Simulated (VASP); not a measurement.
# RuRh (an interface model) in VASP: single point with PBE+D3(BJ)

Aim: the single point of RuRh (an interface model) with PBE+D3(BJ).

Program: VASP 6.6.1. These are calculated values, not measurements. Logs are shortened: lines on timing, memory, paths and dates and some standing lists are left out, and cuts for length are marked.

## 1. The cell of the first run

The cell holds layers of an interface, 8 atoms: a = 2.720 Å, b = 2.720 Å, c = 27.829 Å, α = 90.00°, β = 90.00°, γ = 120.00°.

## 2. Single point, PBE+D3(BJ)

INCAR reads:

```
PREC     = Accurate       # precision mode
ENCUT    = 400            # plane-wave cutoff, eV
EDIFF    = 1E-6           # SCF threshold, eV
ISMEAR   = 1              # smearing method
SIGMA    = 0.1            # smearing width, eV
LREAL    = False          # projectors in reciprocal space
LASPH    = True           # aspherical terms in the spheres
NELM     = 120            # most SCF steps
ALGO     = Normal         # electronic algorithm
ISIF     = 2              # what is computed and relaxed
LWAVE    = False          # write WAVECAR
LCHARG   = False          # write CHGCAR
LDIPOL   = True         
IDIPOL   = 3            
DIPOL    = 0.5 0.5 0.490
GGA      = PE             # functional
IVDW     = 12             # dispersion correction
NBANDS   = 68             # bands
GGA_COMPAT= False        
NELMDL   = -8
```

KPOINTS reads:

```
regular mesh
0
Gamma
  15 15 1
```

POSCAR reads:

```
RuRh
1.0
    2.7197522560      0.0000000000      0.0000000000
   -1.3598761280      2.3553745457      0.0000000000
    0.0000000000      0.0000000000     27.8288252517
Ru Rh
4 4
Direct
    0.3333333333      0.6666666667      0.2156037830
    0.6666666667      0.3333333333      0.2906717492
    0.3333333333      0.6666666667      0.3672335271
    0.6666666667      0.3333333333      0.4435408452
    0.6666666667      0.3333333333      0.5320428814
    0.3333333333      0.6666666667      0.6116808964
    0.0000000000      1.0000000000      0.6906267278
    0.6666666667      0.3333333333      0.7681184237
```

Potentials or basis: VASP PAW PBE potentials, release 64 (Ru_pv, Rh_pv).

Run with:

```console
$ cat potpaw_PBE.64/Ru_pv/POTCAR potpaw_PBE.64/Rh_pv/POTCAR > POTCAR
$ mpirun -np 1 vasp_std > vasp.out
```

OUTCAR:

```text
PREC = Accurate
   ENCUT = 400
   EDIFF = 1E-6
   ISMEAR = 1
   LREAL = False
   LASPH = True
   NELM = 120
   ISIF = 2
   GGA = PE
   IVDW = 12
   NELMDL = -8
 IVDW          = 12

 ion  position               nearest neighbor table
   1  0.333  0.667  0.216-   2 2.61   2 2.61   2 2.61
   2  0.667  0.333  0.291-   1 2.61   1 2.61   1 2.61   3 2.65   3 2.65   3 2.65
   3  0.333  0.667  0.367-   4 2.64   4 2.64   4 2.64   2 2.65   2 2.65   2 2.65
   4  0.667  0.333  0.444-   5 2.46   3 2.64   3 2.64   3 2.64
   5  0.667  0.333  0.532-   4 2.46   6 2.72   6 2.72   6 2.72
   6  0.333  0.667  0.612-   7 2.70   7 2.70   7 2.70   5 2.72   5 2.72   5 2.72
   7  0.000  0.000  0.691-   8 2.67   8 2.67   8 2.67   6 2.70   6 2.70   6 2.70
   8  0.667  0.333  0.768-   7 2.67   7 2.67   7 2.67

  LATTYP: Found a hexagonal cell.
 ALAT       =     2.7197522560
 C/A-ratio  =    10.2321177197

  Lattice vectors:

 A1 = (   2.7197522560,   0.0000000000,   0.0000000000)
 A2 = (  -1.3598761280,   2.3553745457,   0.0000000000)
 A3 = (   0.0000000000,   0.0000000000,  27.8288252517)

Analysis of symmetry for initial positions (statically):
=====================================================================
 Subroutine PRICEL returns:
 Original cell was already a primitive cell.

 Routine SETGRP: Setting up the symmetry group for a
 hexagonal supercell.

 Subroutine GETGRP returns: Found  6 space group operations
 (whereof  6 operations were pure point group operations)
 out of a pool of 24 trial point group operations.

The static configuration has the point symmetry C_3v.

Analysis of symmetry for dynamics (positions and initial velocities):
=====================================================================
 Subroutine PRICEL returns:
 Original cell was already a primitive cell.

 Routine SETGRP: Setting up the symmetry group for a
 hexagonal supercell.

 Subroutine GETGRP returns: Found  6 space group operations
 (whereof  6 operations were pure point group operations)
 out of a pool of 24 trial point group operations.

The dynamic configuration has the point symmetry C_3v.

 Subroutine INISYM returns: Found  6 space group operations
 (whereof  6 operations are pure point group operations),
 and found     1 'primitive' translations

----------------------------------------------------------------------------------------

                                     Primitive cell

  volume of cell :     178.2724

  direct lattice vectors                    reciprocal lattice vectors
     2.719752256  0.000000000  0.000000000     0.367680548  0.212280463  0.000000000
    -1.359876128  2.355374546  0.000000000     0.000000000  0.424560927  0.000000000
     0.000000000  0.000000000 27.828825252     0.000000000  0.000000000  0.035933964

  length of vectors
     2.719752256  2.719752256 27.828825252     0.424560927  0.424560927  0.035933964

  position of ions in fractional coordinates (direct lattice)
     0.333333333  0.666666667  0.215603783
     0.666666667  0.333333333  0.290671749
     0.333333333  0.666666667  0.367233527
     0.666666667  0.333333333  0.443540845
     0.666666667  0.333333333  0.532042881
     0.333333333  0.666666667  0.611680896
     0.000000000  0.000000000  0.690626728
     0.666666667  0.333333333  0.768118424

  ion indices of the primitive-cell ions
   primitive index   ion index
                 1           1
                 2           2
                 3           3
                 4           4
                 5           5
                 6           6
                 7           7
                 8           8

----------------------------------------------------------------------------------------

 KPOINTS: regular mesh

Automatic generation of k-mesh.
 Grid dimensions read from file:
 generate k-points for:   15   15    1

 Generating k-lattice:

  Cartesian coordinates                     Fractional coordinates (reciprocal lattice)
     0.024512037  0.014152031  0.000000000     0.066666667 -0.000000000  0.000000000
     0.000000000  0.028304062  0.000000000     0.000000000  0.066666667  0.000000000
     0.000000000  0.000000000  0.035933964     0.000000000  0.000000000  1.000000000

  Length of vectors
     0.028304062  0.028304062  0.035933964

  Shift w.r.t. Gamma in fractional coordinates (k-lattice)
     0.000000000  0.000000000  0.000000000

 Subroutine IBZKPT returns following result:
 ===========================================

 Found     27 irreducible k-points:

 Following reciprocal coordinates:
            Coordinates               Weight
  0.000000  0.000000  0.000000      1.000000
  0.066667 -0.000000  0.000000      6.000000
  0.133333  0.000000  0.000000      6.000000
  0.200000 -0.000000  0.000000      6.000000
  0.266667  0.000000  0.000000      6.000000
  0.333333 -0.000000  0.000000      6.000000
[... 16 lines left out ...]
  0.333333  0.200000  0.000000     12.000000
  0.400000  0.200000  0.000000      6.000000
 [... further k-points ...]
   k-points           NKPTS =     27   k-points in BZ     NKDIM =     27   number of bands    NBANDS=     68
   number of dos      NEDOS =    301   number of ions     NIONS =      8
   total plane-waves  NPLWV =  62208
   dimension x,y,z NGX =    18 NGY =   18 NGZ =  192
   dimension x,y,z NGXF=    36 NGYF=   36 NGZF=  384
   ions per type =               4   4
   NGX,Y,Z   is equivalent  to a cutoff of  11.00, 11.00, 11.47 a.u.
   NGXF,Y,Z  is equivalent  to a cutoff of  22.01, 22.01, 22.94 a.u.
 SYSTEM =  unknown system
   PREC   = accura    normal or accurate (medium, high low for compatibility)
   ISTART =      0    job   : 0-new  1-cont  2-samecut
   ICHARG =      2    charge: 1-file 2-atom 10-const
   ISPIN  =      1    spin polarized calculation?
   LNONCOLLINEAR =      F non collinear calculations
   LSORBIT =      F    spin-orbit coupling
   LASPH  =      T    aspherical Exc in radial PAW
   ENCUT  =  400.0 eV  29.40 Ry    5.42 a.u.   4.44  4.44 45.38*2*pi/ulx,y,z
   NELM   =    120;   NELMIN=  2; NELMDL= -8     # of ELM steps
   EDIFF  = 0.1E-05   stopping-criterion for ELM
   LREAL  =      F    real-space projection
   EDIFFG = 0.1E-04   stopping-criterion for IOM
   NSW    =      0    number of steps for IOM
   IBRION =     -1    ionic relax: 0-MD 1-quasi-New 2-CG
   NFREE  =      0    steps in history (QN), initial steepest desc. (CG)
   ISIF   =      2    stress and relaxation
   ISYM   =      2    0-nonsym 1-usesym 2-fastsym
   POTIM  = 0.5000    time-step for ionic-motion
   TEBEG  =    0.0;   TEEND  =   0.0 temperature during run
   PSTRESS=    0.0 pullay stress
   NELECT =     116.0000    total number of electrons
   NUPDOWN=      -1.0000    fix difference up-down
   EMIN   =  10.00;   EMAX   =-10.00  energy-range for DOS
   EFERMI =   0.00;   METHOD = LEGACY
   ISMEAR =     1;   SIGMA  =   0.10  broadening in eV -4-tet -1-fermi 0-gaus
   EFERMI_NEDOS =   21; number of points for ismear=-14 and -15
   IALGO  =     38    algorithm
   IMIX   =      4    mixing-type and parameters
     AMIX     =   0.40;   BMIX     =  1.00
     AMIX_MAG =   1.60;   BMIX_MAG =  1.00
  volume/ion in A,a.u.               =      22.28       150.38
  Fermi-wavevector in a.u.,A,eV,Ry     =   1.418620  2.680803 27.381492  2.012483
  Thomas-Fermi vector in A             =   2.539726
   LORBIT       =      0    0 simple, 1 ext, 2 COOP (PROOUT), +10 PAW based schemes
   GGA     = PE    functional components
   LHFCALC =     F    Hartree Fock is set to
   AEXX    =    0.0000 exact exchange contribution
   IVDW    =    12    specifies the selected vdW correction
   LEPSILON=     F    determine dielectric tensor
   LRPA    =     F    only Hartree local field effects (RPA)
 non-spin polarized calculation
 Methfessel and Paxton  Order N= 1 SIGMA  =   0.10
  energy-cutoff  :      400.00
  volume of cell :      178.27
 maximum number of plane-waves:      3309
 NGX is ok and might be reduce to    18
   NGX =  9   NGY =  9   NGZ = 91

 dipolmoment           0.000000      0.000000     -0.000081 electrons x Angstroem

 number of electron     115.9999955 magnetization

 dipolmoment           0.000000      0.000000      0.002806 electrons x Angstroem

 Free energy of the ion-electron system (eV)
  ---------------------------------------------------
  ext. energy  EPLUGINS =         0.00000000
  ---------------------------------------------------
  free energy    TOTEN  =       -63.54844911 eV

  energy without entropy =      -63.54639651  energy(sigma->0) =      -63.54776491

 E-fermi :   5.6189     XC(G=0):  -9.4584

 val. band max:        5.6168876084   @ k =   0.0667  -0.0000   0.0000
 cond. band min:       5.6398202010   @ k =   0.2000   0.1333   0.0000
 fundamental gap:      0.0229325926
 Fermi energy:         5.6189272972

 k-point     1 :       0.0000    0.0000    0.0000
  band No.  band energies     occupation
      1     -41.3202      2.00000
      2     -41.0352      2.00000
      3     -40.8469      2.00000
      4     -40.8469      2.00000
      5     -40.7512      2.00000
      6     -40.7107      2.00000
[... 60 lines left out ...]
     67       6.0518     -0.00000
     68       6.4559     -0.00000

 k-point     2 :       0.0667   -0.0000    0.0000
  band No.  band energies     occupation
      1     -41.3135      2.00000
      2     -41.0355      2.00000
      3     -40.8687      2.00000
      4     -40.8527      2.00000
      5     -40.7594      2.00000
      6     -40.7230      2.00000
[... 60 lines left out ...]
     67       6.0545     -0.00000
     68       6.2085     -0.00000

 k-point     3 :       0.1333    0.0000    0.0000
  band No.  band energies     occupation
      1     -41.2943      2.00000
      2     -41.0414      2.00000
      3     -40.9243      2.00000
      4     -40.8687      2.00000
      5     -40.8040      2.00000
      6     -40.7363      2.00000
[... 1480 lines left out ...]
     67      10.1815      0.00000
     68      10.6208      0.00000

 k-point    24 :       0.4000    0.2000    0.0000
  band No.  band energies     occupation
      1     -41.3178      2.00000
      2     -41.2278      2.00000
      3     -41.1120      2.00000
      4     -41.0765      2.00000
      5     -41.0198      2.00000
      6     -40.9390      2.00000
[... 60 lines left out ...]
     67      11.1291      0.00000
     68      11.2823      0.00000

 [... further k-points ...]

------------------------ aborting loop because EDIFF is reached ----------------------------------------

 vacuum level on the upper side and lower side of the slab       (xc-potential included)        -0.285        -0.328

 Edisp (eV)   -4.26212

 E8    (eV) :    -1.9599

  FORCE on cell =-STRESS in cart. coord.  units (eV):
  Direction    XX          YY          ZZ          XY          YZ          ZX
  --------------------------------------------------------------------------------------
  -------------------------------------------------------------------------------------
  Total      -9.18973    -9.18973    -4.47022     0.00000     0.00000     0.00000
  in kB     -82.59031   -82.59031   -40.17498     0.00000     0.00000     0.00000
  external pressure =      -68.45 kB  Pullay stress =        0.00 kB

 VOLUME and BASIS-vectors are now :
 -----------------------------------------------------------------------------
  energy-cutoff  :      400.00
  volume of cell :      178.27
      direct lattice vectors                 reciprocal lattice vectors
     2.719752256  0.000000000  0.000000000     0.367680548  0.212280463  0.000000000
    -1.359876128  2.355374546  0.000000000     0.000000000  0.424560927  0.000000000
     0.000000000  0.000000000 27.828825252     0.000000000  0.000000000  0.035933964

 POSITION                                       TOTAL-FORCE (eV/Angst)
 -----------------------------------------------------------------------------------
     -0.00000      1.57025      6.00000        -0.000000     -0.000000      0.154441
      1.35988      0.78512      8.08905        -0.000000     -0.000000      0.108262
     -0.00000      1.57025     10.21968         0.000000      0.000000     -0.002865
      1.35988      0.78512     12.34322         0.000000      0.000000     -0.007600
      1.35988      0.78512     14.80613         0.000000      0.000000      0.011895
     -0.00000      1.57025     17.02236        -0.000000     -0.000000     -0.002865
      0.00000      0.00000     19.21933         0.000000     -0.000000     -0.093932
      1.35988      0.78512     21.37583         0.000000     -0.000000     -0.167336
 -----------------------------------------------------------------------------------
    total drift:                               -0.000000      0.000000      0.001818

  FREE ENERGIE OF THE ION-ELECTRON SYSTEM (eV)
  ---------------------------------------------------
  free  energy   TOTEN  =       -67.8105662818 eV

  energy  without entropy=      -67.8085136842  energy(sigma->0) =      -67.80988208

 vacuum level on the upper side and lower side of the slab        10.462        10.414
```

It took 25 min on 1 thread of Intel Xeon 8259CL, shared host; peak memory 0.36 GiB.

What came out:

| Quantity | Value |
| --- | --- |
| Free energy | -67.8106 eV |
| Largest force | 0.167 eV/Å |
| Band gap on the k mesh | zero (bands 58 and 59 overlap by 1.95 eV) |
| Dispersion energy per atom | -0.533 eV |

Forces in eV/Å, atoms in the order of the input:
```
Ru   0.000  0.000  0.154
Ru   0.000  0.000  0.108
Ru   0.000  0.000 -0.003
Ru   0.000  0.000 -0.008
Rh   0.000  0.000  0.012
Rh   0.000  0.000 -0.003
Rh   0.000  0.000 -0.094
Rh   0.000  0.000 -0.167
```

Levels at points of the mesh, in eV from the Fermi level:
```tsv
k point	band 54	band 55	band 56	band 57	band 58	band 59	band 60	band 61	band 62	band 63
(0.00, 0.00, 0.00)	-1.19	-1.10	-1.10	-0.93	-0.93	-0.75	-0.75	-0.32	-0.31	-0.31
```

The gap in the log of VASP goes by the Fermi energy; the results here count the filled bands.